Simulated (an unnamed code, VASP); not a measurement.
# Two plane-wave programs on AlRu

```
Ru Al
1.0
     4.20898    0.00000    0.00000
     0.00000    5.15493    0.00000
     0.00000    0.00000   23.72024
Ru Al
9 9
Direct
  0.00000 0.97874 0.30057
  0.50000 0.68509 0.34234
  0.00000 0.33414 0.39844
  0.50000 0.00502 0.44985
  0.00000 0.66667 0.50000
  0.50000 0.32832 0.55015
  0.00000 0.99920 0.60156
  0.50000 0.64825 0.65766
  0.00000 0.35459 0.69943
  0.00000 0.47514 0.29822
  0.50000 0.18056 0.34676
  0.00000 0.83249 0.39988
  0.50000 0.50617 0.44701
  0.00000 0.16667 0.50000
  0.50000 0.82717 0.55299
  0.00000 0.50084 0.60012
  0.50000 0.15277 0.65324
  0.00000 0.85820 0.70178
```

Alike in both runs: functional PBEsol; k mesh 7 × 5 × 1; occupations methfessel-paxton of order 1, width 0.1 eV; no spin polarisation.

The unnamed code relaxed the structure, and its values are those at the end. VASP's run is a single point on that final structure, the one shown.

```csv
,VASP,unnamed code
version,VASP 6.6.1,unnamed code
potentials or method,"VASP PAW PBE potentials, release 64 (Ru_pv, Al)","scalar-relativistic, plane waves, PAW"
plane-wave cutoff (eV),400,420
valence electrons in the cell,153,171
```

|  | VASP | unnamed code | unnamed code less VASP |
| --- | --- | --- | --- |
| gap on the k mesh at the Fermi level (eV) | none | none | - |
| rms of the force components (eV/Å) | 0.011 | 0.010 | -0.0008 |

VASP's potentials were made for PBE, not for PBEsol, and the unnamed code warns of the same on its side. A gap of «none» marks a metal or a gap that the smearing closes. VASP's potentials hold 153 valence electrons a cell and the unnamed code's 171, so a difference there can come from the potentials and not from the codes.

How long it took:

- unnamed code: 82 s of wall time on 4 threads of an Intel Xeon Platinum 8488C (Sapphire Rapids), started by `dft run input.yaml --threads 4 --pin off --max-ram 10240MiB --backend cpu --events-out ev --progress --plain --runs-dir out`.

Each run was timed once on a host shared with other jobs, which can slow it. The unnamed code's time covers its whole relaxation, of 5 steps. The unnamed code was a development build.
